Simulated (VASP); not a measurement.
# PtSO in VASP: further runs, part 2 of 2

VASP 6.6.1.

## 3. Single point, r2SCAN

This run uses another cell than the first one.

Contents of POSCAR:

```
PtSO
1.0
    3.3411720769      0.0000000000      0.0000000000
   -1.6705860384      2.8935398970      0.0000000000
    0.0000000000      0.0000000000     18.3910000000
Pt O S
1 1 1
Direct
    0.0000000000      0.0000000000      0.4982518966
    0.3333333333      0.6666666667      0.5650042791
    0.3333333333      0.6666666667      0.4349957209
```

Contents of INCAR.step1:

```
SYSTEM = PtSO
  PREC = Accurate
  ENCUT = 580
  ISMEAR = -1
  SIGMA = 0.02
  LREAL = .False.
  LASPH = .True.
  NELM = 120
  LDIPOL = .True.
  IDIPOL = 3
  DIPOL = 0.5 0.5 0.499
  NBANDS = 18
  GGA = PE
  ALGO = Normal
  EDIFF = 1E-5
  LWAVE = .True.
  LCHARG = .False.
  GGA_COMPAT = .False.
  NELMDL = -8
```

Contents of INCAR.step2:

```
SYSTEM = PtSO
  PREC = Accurate
  ENCUT = 580
  EDIFF = 1E-6
  ISMEAR = -1
  SIGMA = 0.02
  LREAL = .False.
  LASPH = .True.
  NELM = 120
  ALGO = Normal
  ISIF = 2
  LWAVE = .False.
  LCHARG = .False.
  LDIPOL = .True.
  IDIPOL = 3
  DIPOL = 0.5 0.5 0.499
  METAGGA = R2SCAN
  LMIXTAU = .True.
  NBANDS = 18
  ISTART = 1
  GGA_COMPAT = .False.
```

Contents of KPOINTS:

```
Automatic mesh
0
Gamma
  12 12 1
  0 0 0
```

Potentials or basis: VASP PAW PBE potentials, release 64 (Pt, O, S).

Command:

```console
$ cat potpaw_PBE.64/Pt/POTCAR potpaw_PBE.64/O/POTCAR potpaw_PBE.64/S/POTCAR > POTCAR
$ cp INCAR.step1 INCAR
$ mpirun -np 1 vasp_std > vasp.out
$ cp INCAR.step2 INCAR
$ mpirun -np 1 vasp_std > vasp.out
```

OUTCAR:

```text
SYSTEM = PtSO
   PREC = Accurate
   ENCUT = 580
   EDIFF = 1E-6
   ISMEAR = -1
   LREAL = .False.
   LASPH = .True.
   NELM = 120
   ISIF = 2
   METAGGA = R2SCAN
   ISTART = 1

 ion  position               nearest neighbor table
   1  0.000  0.000  0.498-   3 2.25   3 2.25   3 2.25   2 2.29   2 2.29   2 2.29
   2  0.333  0.667  0.565-   1 2.29   1 2.29   1 2.29
   3  0.333  0.667  0.435-   1 2.25   1 2.25   1 2.25

  LATTYP: Found a hexagonal cell.
 ALAT       =     3.3411720769
 C/A-ratio  =     5.5043558298

  Lattice vectors:

 A1 = (   3.3411720769,   0.0000000000,   0.0000000000)
 A2 = (  -1.6705860384,   2.8935398970,   0.0000000000)
 A3 = (   0.0000000000,   0.0000000000,  18.3910000000)

Analysis of symmetry for initial positions (statically):
=====================================================================
 Subroutine PRICEL returns:
 Original cell was already a primitive cell.

 Routine SETGRP: Setting up the symmetry group for a
 hexagonal supercell.

 Subroutine GETGRP returns: Found  6 space group operations
 (whereof  6 operations were pure point group operations)
 out of a pool of 24 trial point group operations.

The static configuration has the point symmetry C_3v.

Analysis of symmetry for dynamics (positions and initial velocities):
=====================================================================
 Subroutine PRICEL returns:
 Original cell was already a primitive cell.

 Routine SETGRP: Setting up the symmetry group for a
 hexagonal supercell.

 Subroutine GETGRP returns: Found  6 space group operations
 (whereof  6 operations were pure point group operations)
 out of a pool of 24 trial point group operations.

The dynamic configuration has the point symmetry C_3v.

 Subroutine INISYM returns: Found  6 space group operations
 (whereof  6 operations are pure point group operations),
 and found     1 'primitive' translations

----------------------------------------------------------------------------------------

                                     Primitive cell

  volume of cell :     177.8008

  direct lattice vectors                    reciprocal lattice vectors
     3.341172077  0.000000000  0.000000000     0.299296168  0.172798723  0.000000000
    -1.670586038  2.893539897  0.000000000     0.000000000  0.345597447  0.000000000
     0.000000000  0.000000000 18.391000000     0.000000000  0.000000000  0.054374422

  length of vectors
     3.341172077  3.341172077 18.391000000     0.345597447  0.345597447  0.054374422

  position of ions in fractional coordinates (direct lattice)
     0.000000000  0.000000000  0.498251897
     0.333333333  0.666666667  0.565004279
     0.333333333  0.666666667  0.434995721

  ion indices of the primitive-cell ions
   primitive index   ion index
                 1           1
                 2           2
                 3           3

----------------------------------------------------------------------------------------

 KPOINTS: Automatic mesh

Automatic generation of k-mesh.
 Grid dimensions read from file:
 generate k-points for:   12   12    1

 Generating k-lattice:

  Cartesian coordinates                     Fractional coordinates (reciprocal lattice)
     0.024941347  0.014399894  0.000000000     0.083333333 -0.000000000  0.000000000
     0.000000000  0.028799787  0.000000000     0.000000000  0.083333333  0.000000000
     0.000000000  0.000000000  0.054374422     0.000000000  0.000000000  1.000000000

  Length of vectors
     0.028799787  0.028799787  0.054374422

  Shift w.r.t. Gamma in fractional coordinates (k-lattice)
     0.000000000  0.000000000  0.000000000

 Subroutine IBZKPT returns following result:
 ===========================================

 Found     19 irreducible k-points:

 Following reciprocal coordinates:
            Coordinates               Weight
  0.000000  0.000000  0.000000      1.000000
  0.083333  0.000000  0.000000      6.000000
  0.166667  0.000000  0.000000      6.000000
  0.250000  0.000000  0.000000      6.000000
  0.333333  0.000000  0.000000      6.000000
  0.416667  0.000000  0.000000      6.000000
[... 11 lines left out ...]
  0.333333  0.250000  0.000000     12.000000
  0.333333  0.333333  0.000000      2.000000
   k-points           NKPTS =     19   k-points in BZ     NKDIM =     19   number of bands    NBANDS=     18
   number of dos      NEDOS =    301   number of ions     NIONS =      3
   total plane-waves  NPLWV = 112896
   dimension x,y,z NGX =    28 NGY =   28 NGZ =  144
   dimension x,y,z NGXF=    56 NGYF=   56 NGZF=  288
   ions per type =               1   1   1
   NGX,Y,Z   is equivalent  to a cutoff of  13.93, 13.93, 13.02 a.u.
   NGXF,Y,Z  is equivalent  to a cutoff of  27.86, 27.86, 26.03 a.u.
 SYSTEM =  PtSO
   PREC   = accura    normal or accurate (medium, high low for compatibility)
   ISTART =      1    job   : 0-new  1-cont  2-samecut
   ICHARG =      0    charge: 1-file 2-atom 10-const
   ISPIN  =      1    spin polarized calculation?
   LNONCOLLINEAR =      F non collinear calculations
   LSORBIT =      F    spin-orbit coupling
   LASPH  =      T    aspherical Exc in radial PAW
   ENCUT  =  580.0 eV  42.63 Ry    6.53 a.u.   6.56  6.56 36.11*2*pi/ulx,y,z
   NELM   =    120;   NELMIN=  2; NELMDL=  0     # of ELM steps
   EDIFF  = 0.1E-05   stopping-criterion for ELM
   LREAL  =      F    real-space projection
   EDIFFG = 0.1E-04   stopping-criterion for IOM
   NSW    =      0    number of steps for IOM
   IBRION =     -1    ionic relax: 0-MD 1-quasi-New 2-CG
   NFREE  =      0    steps in history (QN), initial steepest desc. (CG)
   ISIF   =      2    stress and relaxation
   ISYM   =      2    0-nonsym 1-usesym 2-fastsym
   POTIM  = 0.5000    time-step for ionic-motion
   TEBEG  =    0.0;   TEEND  =   0.0 temperature during run
   PSTRESS=    0.0 pullay stress
   NELECT =      22.0000    total number of electrons
   NUPDOWN=      -1.0000    fix difference up-down
   EMIN   =  10.00;   EMAX   =-10.00  energy-range for DOS
   EFERMI =   0.00;   METHOD = LEGACY
   ISMEAR =    -1;   SIGMA  =   0.02  broadening in eV -4-tet -1-fermi 0-gaus
   EFERMI_NEDOS =   21; number of points for ismear=-14 and -15
   IALGO  =     38    algorithm
   IMIX   =      4    mixing-type and parameters
     AMIX     =   0.40;   BMIX     =  1.00
     AMIX_MAG =   1.60;   BMIX_MAG =  1.00
  volume/ion in A,a.u.               =      59.27       399.95
  Fermi-wavevector in a.u.,A,eV,Ry     =   0.815776  1.541594  9.054558  0.665491
  Thomas-Fermi vector in A             =   1.925925
   LORBIT       =      0    0 simple, 1 ext, 2 COOP (PROOUT), +10 PAW based schemes
   METAGGA = R2SCAN    functional components
   LHFCALC =     F    Hartree Fock is set to
   AEXX    =    0.0000 exact exchange contribution
   IVDW    =     0    specifies the selected vdW correction
   LEPSILON=     F    determine dielectric tensor
   LRPA    =     F    only Hartree local field effects (RPA)
 non-spin polarized calculation
  energy-cutoff  :      580.00
  volume of cell :      177.80
 maximum number of plane-waves:      5713
 NGX is ok and might be reduce to    28
   NGX = 13   NGY = 13   NGZ = 73

 number of electron      22.0000002 magnetization

 dipolmoment           0.000000      0.000000      0.181531 electrons x Angstroem

 Free energy of the ion-electron system (eV)
  ---------------------------------------------------
  ext. energy  EPLUGINS =         0.00000000
  ---------------------------------------------------
  free energy    TOTEN  =       -64.39017392 eV

  energy without entropy =      -64.39017391  energy(sigma->0) =      -64.39017392

 E-fermi :  -2.9805     XC(G=0):  -3.3844

 val. band max:       -3.3026033959   @ k =   0.0833   0.0833   0.0000
 cond. band min:      -2.6596539211   @ k =   0.1667   0.1667   0.0000
 fundamental gap:      0.6429494748
 Fermi energy:        -2.9805111022

 k-point     1 :       0.0000    0.0000    0.0000
  band No.  band energies     occupation
      1     -21.9058      2.00000
      2     -18.8759      2.00000
      3     -10.4231      2.00000
      4      -9.8938      2.00000
      5      -9.8938      2.00000
      6      -7.9328      2.00000
[... 376 lines left out ...]
      5      -8.6670      2.00000
      6      -7.7968      2.00000
[... 10 lines left out ...]
     17       7.1844      0.00000
     18       7.3109      0.00000

------------------------ aborting loop because EDIFF is reached ----------------------------------------

 vacuum level on the upper side and lower side of the slab       (xc-potential included)         1.614        -1.687

  FORCE on cell =-STRESS in cart. coord.  units (eV):
  Direction    XX          YY          ZZ          XY          YZ          ZX
  --------------------------------------------------------------------------------------
  -------------------------------------------------------------------------------------
  Total        0.0930724      0.0930724      0.0291703      0.0000000      0.0000000     -0.0000000
  in kB        0.8386826      0.8386826      0.2628558      0.0000000      0.0000000     -0.0000000
  external PRESSURE =       0.6467403 kB  Pullay stress =       0.0000000 kB

 VOLUME and BASIS-vectors are now :
 -----------------------------------------------------------------------------
  energy-cutoff  :      580.00
  volume of cell :      177.80
      direct lattice vectors                 reciprocal lattice vectors
     3.341172077  0.000000000  0.000000000     0.299296168  0.172798723  0.000000000
    -1.670586038  2.893539897  0.000000000     0.000000000  0.345597447  0.000000000
     0.000000000  0.000000000 18.391000000     0.000000000  0.000000000  0.054374422

 POSITION                                       TOTAL-FORCE (eV/Angst)
 -----------------------------------------------------------------------------------
      0.00000      0.00000      9.16335         0.000000     -0.000000     -0.040142
     -0.00000      1.92903     10.39099        -0.000000      0.000000      0.042216
     -0.00000      1.92903      8.00001         0.000000      0.000000     -0.002074
 -----------------------------------------------------------------------------------
    total drift:                                0.000000      0.000000      0.001115

  FREE ENERGIE OF THE ION-ELECTRON SYSTEM (eV)
  ---------------------------------------------------
  free  energy   TOTEN  =       -64.3901739205 eV

  energy  without entropy=      -64.3901739107  energy(sigma->0) =      -64.39017392

 vacuum level on the upper side and lower side of the slab         4.793         1.392
```

Wall time 5.1 min (1 thread of AMD EPYC 7R13 (Zen 3), shared host); peak memory 0.39 GiB.

Results:

| Item | Value |
| --- | --- |
| Free energy | -64.3902 eV |
| Largest force | 0.042 eV/Å |
| Band gap on the k mesh | 0.64 eV (least direct gap 0.86 eV) |

Forces in eV/Å, atoms in the order of the input:
```
Pt   0.000  0.000 -0.040
O    0.000  0.000  0.042
S    0.000  0.000 -0.002
```

Caveat: the PAW data sets were made with another functional, which shifts forces and pressure a little; spin-orbit coupling is left out, which moves the levels of the heavy elements.

## 4. Single point, r2SCAN

This run uses another cell than the first one.

POSCAR is that of step 3.

Contents of INCAR.step1:

```
  PREC = Accurate
  ENCUT = 580
  ISMEAR = -1
  SIGMA = 0.02
  LREAL = False
  LASPH = True
  NELM = 120
  LDIPOL = True
  IDIPOL = 3
  DIPOL = 0.5 0.5 0.499
  NBANDS = 18
  GGA = PE
  ALGO = Normal
  EDIFF = 1E-5
  LWAVE = True
  LCHARG = False
  GGA_COMPAT = False
  NELMDL = -8
```

Contents of INCAR.step2:

```
  PREC = Accurate
  ENCUT = 580
  EDIFF = 1E-6
  ISMEAR = -1
  SIGMA = 0.02
  LREAL = False
  LASPH = True
  NELM = 120
  ALGO = Normal
  ISIF = 2
  LWAVE = False
  LCHARG = False
  LDIPOL = True
  IDIPOL = 3
  DIPOL = 0.5 0.5 0.499
  METAGGA = R2SCAN
  LMIXTAU = True
  NBANDS = 18
  ISTART = 1
  GGA_COMPAT = False
```

Contents of KPOINTS:

```
regular mesh
0
Gamma
  12 12 1
```

Potentials or basis: VASP PAW PBE potentials, release 64 (Pt, O, S).

Command:

```console
$ cat potpaw_PBE.64/Pt/POTCAR potpaw_PBE.64/O/POTCAR potpaw_PBE.64/S/POTCAR > POTCAR
$ cp INCAR.step1 INCAR
$ mpirun -np 1 vasp_std > vasp.out
$ cp INCAR.step2 INCAR
$ mpirun -np 1 vasp_std > vasp.out
```

OUTCAR:

```text
PREC = Accurate
   ENCUT = 580
   EDIFF = 1E-6
   ISMEAR = -1
   LREAL = False
   LASPH = True
   NELM = 120
   ISIF = 2
   METAGGA = R2SCAN
   ISTART = 1

 ion  position               nearest neighbor table
   1  0.000  0.000  0.498-   3 2.25   3 2.25   3 2.25   2 2.29   2 2.29   2 2.29
   2  0.333  0.667  0.565-   1 2.29   1 2.29   1 2.29
   3  0.333  0.667  0.435-   1 2.25   1 2.25   1 2.25

  LATTYP: Found a hexagonal cell.
 ALAT       =     3.3411720769
 C/A-ratio  =     5.5043558298

  Lattice vectors:

[... 588 lines left out ...]
  --------------------------------------------------------------------------------------
  -------------------------------------------------------------------------------------
  Total        0.0930724      0.0930724      0.0291703      0.0000000      0.0000000     -0.0000000
  in kB        0.8386826      0.8386826      0.2628558      0.0000000      0.0000000     -0.0000000
  external PRESSURE =       0.6467403 kB  Pullay stress =       0.0000000 kB

 VOLUME and BASIS-vectors are now :
 -----------------------------------------------------------------------------
  energy-cutoff  :      580.00
  volume of cell :      177.80
      direct lattice vectors                 reciprocal lattice vectors
     3.341172077  0.000000000  0.000000000     0.299296168  0.172798723  0.000000000
    -1.670586038  2.893539897  0.000000000     0.000000000  0.345597447  0.000000000
     0.000000000  0.000000000 18.391000000     0.000000000  0.000000000  0.054374422

 POSITION                                       TOTAL-FORCE (eV/Angst)
 -----------------------------------------------------------------------------------
      0.00000      0.00000      9.16335         0.000000     -0.000000     -0.040142
     -0.00000      1.92903     10.39099        -0.000000      0.000000      0.042216
     -0.00000      1.92903      8.00001         0.000000      0.000000     -0.002074
 -----------------------------------------------------------------------------------
    total drift:                                0.000000      0.000000      0.001115

  FREE ENERGIE OF THE ION-ELECTRON SYSTEM (eV)
  ---------------------------------------------------
  free  energy   TOTEN  =       -64.3901739205 eV

  energy  without entropy=      -64.3901739107  energy(sigma->0) =      -64.39017392

 vacuum level on the upper side and lower side of the slab         4.793         1.392
```

OUTCAR.step1:

```text
PREC = Accurate
   ENCUT = 580
   ISMEAR = -1
   LREAL = False
   LASPH = True
   NELM = 120
   GGA = PE
   EDIFF = 1E-5
   NELMDL = -8
[... 618 lines left out ...]
     -0.00000      1.92903     10.39099         0.000000     -0.000000      0.261931
     -0.00000      1.92903      8.00001        -0.000000      0.000000     -0.281649
 -----------------------------------------------------------------------------------
    total drift:                               -0.000000      0.000000      0.002534

  FREE ENERGIE OF THE ION-ELECTRON SYSTEM (eV)
  ---------------------------------------------------
  free  energy   TOTEN  =       -14.1614210241 eV

  energy  without entropy=      -14.1614207578  energy(sigma->0) =      -14.16142089

 vacuum level on the upper side and lower side of the slab         4.715         1.287
```

Run time: 5.2 min. Hardware: 1 thread of AMD EPYC 7R13 (Zen 3), shared host; peak memory 0.39 GiB.

Results:

| Quantity | Value |
| --- | --- |
| Free energy | -64.3902 eV |
| Largest force | 0.042 eV/Å |
| Band gap on the k mesh | 0.64 eV (least direct gap 0.86 eV) |

Forces in eV/Å, atoms in the order of the input:
```
Pt   0.000  0.000 -0.040
O    0.000  0.000  0.042
S    0.000  0.000 -0.002
```

Levels at points of the mesh, in eV from the valence-band top:
| k point | band 7 | band 8 | band 9 | band 10 | band 11 | band 12 | band 13 | band 14 | band 15 | band 16 |
| --- | --- | --- | --- | --- | --- | --- | --- | --- | --- | --- |
| (0.00, 0.00, 0.00) | -4.63 | -1.83 | -0.83 | -0.05 | -0.05 | 1.63 | 1.63 | 3.38 | 4.92 | 6.24 |
| (0.50, 0.00, 0.00) | -3.85 | -3.03 | -2.09 | -1.75 | -1.41 | 1.21 | 1.90 | 5.20 | 7.35 | 9.15 |

Caveat: the PAW data sets were made with another functional, which shifts forces and pressure a little; spin-orbit coupling is left out, which moves the levels of the heavy elements.
